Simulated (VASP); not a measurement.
# Cr (P6_3/mmc) in VASP: single point with LDA

Aim: the single point of Cr with LDA.

All numbers are computed with VASP 6.6.1; they aren't measurements. Logs are shortened: lines on timing, memory, paths and dates and some standing lists are left out, and cuts for length are marked.

### Step 1. The cell of the first run

The structure is hexagonal, space group P6_3/mmc (No. 194). Conventional cell: a = 2.433 Å, b = 2.433 Å, c = 4.353 Å, α = 90.00°, β = 90.00°, γ = 120.00°. Within 3.2 Å of Cr (site symmetry -6m2) lie 12 Cr at 2.43 to 2.59 Å.

This isn't the form of Cr at room conditions, which is bcc.

### Step 2. Single point, LDA, non-collinear spin, typed start, spin-orbit coupling

The input, INCAR:

```
SYSTEM = Cr
PREC = Accurate
ENCUT = 520
EDIFF = 1E-6
ISMEAR = -1
SIGMA = 0.05
LREAL = .False.
LASPH = .True.
NELM = 150
ALGO = Normal
ISIF = 2
LWAVE = .False.
LCHARG = .False.
LNONCOLLINEAR = .True.
MAGMOM = 0 0 1.5 0 0 1.5
LORBIT = 11
LSORBIT = .True.
GGA_COMPAT = .False.
LORBMOM = .True.
LMAXMIX = 4
NBANDS = 36
```

The input, KPOINTS:

```
Automatic mesh
0
Gamma
  15 15 7
  0 0 0
```

The input, POSCAR:

```
Cr
1.0
    2.4328162504      0.0000000000      0.0000000000
   -1.2164081252      2.1068806756      0.0000000000
    0.0000000000      0.0000000000      4.3532882775
Cr
2
Direct
    0.3333333333      0.6666666667      0.2500000000
    0.6666666667      0.3333333333      0.7500000000
```

Potentials or basis: VASP PAW LDA potentials, release 64 (Cr_pv).

Run with:

```
cat potpaw_LDA.64/Cr_pv/POTCAR > POTCAR
mpirun -np 1 vasp_ncl > vasp.out
```

OUTCAR:

```text
SYSTEM = Cr
   PREC = Accurate
   ENCUT = 520
   EDIFF = 1E-6
   ISMEAR = -1
   LREAL = .False.
   LASPH = .True.
   NELM = 150
   ISIF = 2
   LNONCOLLINEAR = .True.
   LORBIT = 11
   LSORBIT = .True.

 ion  position               nearest neighbor table
   1  0.333  0.667  0.250-   2 2.59   2 2.59   2 2.59   2 2.59   2 2.59   2 2.59
   2  0.667  0.333  0.750-   1 2.59   1 2.59   1 2.59   1 2.59   1 2.59   1 2.59

  LATTYP: Found a hexagonal cell.
 ALAT       =     2.4328162504
 C/A-ratio  =     1.7894028276

  Lattice vectors:

 A1 = (   2.4328162504,   0.0000000000,   0.0000000000)
 A2 = (  -1.2164081252,   2.1068806756,   0.0000000000)
 A3 = (   0.0000000000,   0.0000000000,   4.3532882775)

Analysis of symmetry for initial positions (statically):
=====================================================================
 Subroutine PRICEL returns:
 Original cell was already a primitive cell.

 Routine SETGRP: Setting up the symmetry group for a
 hexagonal supercell.

 Subroutine GETGRP returns: Found 24 space group operations
 (whereof 12 operations were pure point group operations)
 out of a pool of 24 trial point group operations.

The static configuration has the point symmetry D_3d.
 The point group associated with its full space group is D_6h.

Analysis of symmetry for dynamics (positions and initial velocities):
=====================================================================
 Subroutine PRICEL returns:
 Original cell was already a primitive cell.

 Routine SETGRP: Setting up the symmetry group for a
 hexagonal supercell.

 Subroutine GETGRP returns: Found 24 space group operations
 (whereof 12 operations were pure point group operations)
 out of a pool of 24 trial point group operations.

The dynamic configuration has the point symmetry D_3d.
 The point group associated with its full space group is D_6h.

Analysis of structural, dynamic, and magnetic symmetry:
=====================================================================
 Subroutine PRICEL returns:
 Original cell was already a primitive cell.

 Routine SETGRP: Setting up the symmetry group for a
 hexagonal supercell.

 Subroutine GETGRP returns: Found 12 space group operations
 (whereof  6 operations were pure point group operations)
 out of a pool of 24 trial point group operations.

The overall configuration has the point symmetry S_6 .
 The point group associated with its full space group is C_6h.

 Subroutine INISYM returns: Found 12 space group operations
 (whereof  6 operations are pure point group operations),
 and found     1 'primitive' translations

[... 1115 lines left out ...]
 -----------------------------------------------------------------------------------
    total drift:                                0.000000     -0.000000      0.000000

  FREE ENERGIE OF THE ION-ELECTRON SYSTEM (eV)
  ---------------------------------------------------
  free  energy   TOTEN  =       -20.4526149729 eV

  energy  without entropy=      -20.4263523053  energy(sigma->0) =      -20.43948364

 orbital moment (x)

 # of ion     p       d       tot
 ----------------------------------------
  1        -0.000  -0.000  -0.000
  2        -0.000  -0.000  -0.000
 ----------------------------------------
           -0.000  -0.000  -0.000

 orbital moment (y)

 # of ion     p       d       tot
 ----------------------------------------
  1        -0.000  -0.000  -0.000
  2        -0.000   0.000   0.000
 ----------------------------------------
           -0.000  -0.000  -0.000

 orbital moment (z)

 # of ion     p       d       tot
 ----------------------------------------
  1         0.000  -0.000  -0.000
  2         0.000  -0.000  -0.000
 ----------------------------------------
            0.000  -0.000  -0.000

 Spin-Orbit-Coupling matrix elements

 Ion:    1  E_soc:     -0.0245200
 l=   1
     0.0000000    -0.0032082    -0.0032196
    -0.0032082     0.0000000    -0.0032082
    -0.0032196    -0.0032082     0.0000000
 l=   2
     0.0000000    -0.0001554     0.0000000    -0.0001554    -0.0007627
    -0.0001554     0.0000000    -0.0005467    -0.0001465    -0.0001554
     0.0000000    -0.0005467     0.0000000    -0.0005467     0.0000000
    -0.0001554    -0.0001465    -0.0005467     0.0000000    -0.0001554
    -0.0007627    -0.0001554     0.0000000    -0.0001554     0.0000000
 l=   3
     0.0000000     0.0000000     0.0000000     0.0000000     0.0000000     0.0000000     0.0000000
     0.0000000     0.0000000     0.0000000     0.0000000     0.0000000     0.0000000     0.0000000
     0.0000000     0.0000000     0.0000000     0.0000000     0.0000000     0.0000000     0.0000000
     0.0000000     0.0000000     0.0000000     0.0000000     0.0000000     0.0000000     0.0000000
     0.0000000     0.0000000     0.0000000     0.0000000     0.0000000     0.0000000     0.0000000
     0.0000000     0.0000000     0.0000000     0.0000000     0.0000000     0.0000000     0.0000000
     0.0000000     0.0000000     0.0000000     0.0000000     0.0000000     0.0000000     0.0000000

 Ion:    2  E_soc:     -0.0245200
 l=   1
     0.0000000    -0.0032082    -0.0032196
    -0.0032082     0.0000000    -0.0032082
    -0.0032196    -0.0032082     0.0000000
 l=   2
     0.0000000    -0.0001554     0.0000000    -0.0001554    -0.0007627
    -0.0001554     0.0000000    -0.0005467    -0.0001465    -0.0001554
     0.0000000    -0.0005467     0.0000000    -0.0005467     0.0000000
    -0.0001554    -0.0001465    -0.0005467     0.0000000    -0.0001554
    -0.0007627    -0.0001554     0.0000000    -0.0001554     0.0000000
 l=   3
     0.0000000     0.0000000     0.0000000     0.0000000     0.0000000     0.0000000     0.0000000
     0.0000000     0.0000000     0.0000000     0.0000000     0.0000000     0.0000000     0.0000000
     0.0000000     0.0000000     0.0000000     0.0000000     0.0000000     0.0000000     0.0000000
     0.0000000     0.0000000     0.0000000     0.0000000     0.0000000     0.0000000     0.0000000
     0.0000000     0.0000000     0.0000000     0.0000000     0.0000000     0.0000000     0.0000000
     0.0000000     0.0000000     0.0000000     0.0000000     0.0000000     0.0000000     0.0000000
     0.0000000     0.0000000     0.0000000     0.0000000     0.0000000     0.0000000     0.0000000

 total charge

# of ion       s       p       d       tot
------------------------------------------
    1        0.450   6.402   4.317  11.169
    2        0.450   6.402   4.317  11.169
--------------------------------------------------
tot          0.900  12.804   8.633  22.337

 magnetization (x)

# of ion       s       p       d       tot
------------------------------------------
    1        0.000  -0.000   0.000   0.000
    2        0.000  -0.000   0.000  -0.000
--------------------------------------------------
tot          0.000  -0.000   0.000   0.000

 magnetization (y)

# of ion       s       p       d       tot
------------------------------------------
    1        0.000   0.000   0.000   0.000
    2       -0.000   0.000  -0.000  -0.000
--------------------------------------------------
tot          0.000   0.000   0.000   0.000

 magnetization (z)

# of ion       s       p       d       tot
------------------------------------------
    1       -0.000  -0.000  -0.000  -0.000
    2       -0.000  -0.000  -0.000  -0.000
--------------------------------------------------
tot         -0.000  -0.000  -0.000  -0.000
```

stdout:

```text
POSCAR found type information on POSCAR Cr
 POSCAR found :  1 types and       2 ions
 scaLAPACK will be used
 LDA part: xc-table for (Slater(with rela. corr.)+CA(PZ))
 , standard interpolation
 POSCAR, INCAR and KPOINTS ok, starting setup
 FFT: planning ... GRIDC
 FFT: planning ... GRID_SOFT
 FFT: planning ... GRID
 WAVECAR not read
 entering main loop
```

It took 3.5 min on 1 thread of Intel Xeon 8481C, shared host; peak memory 0.28 GiB.

What came out:

- Free energy: -20.4526 eV
- Pressure: 0.0 GPa
- Net moment: 0.00 μB per cell
- Valence electrons inside the program's atomic spheres: Cr 11.17

Moments on the atoms (μB; x, y, z):
```
Cr  0.00 0.00 0.00
Cr  0.00 0.00 0.00
```
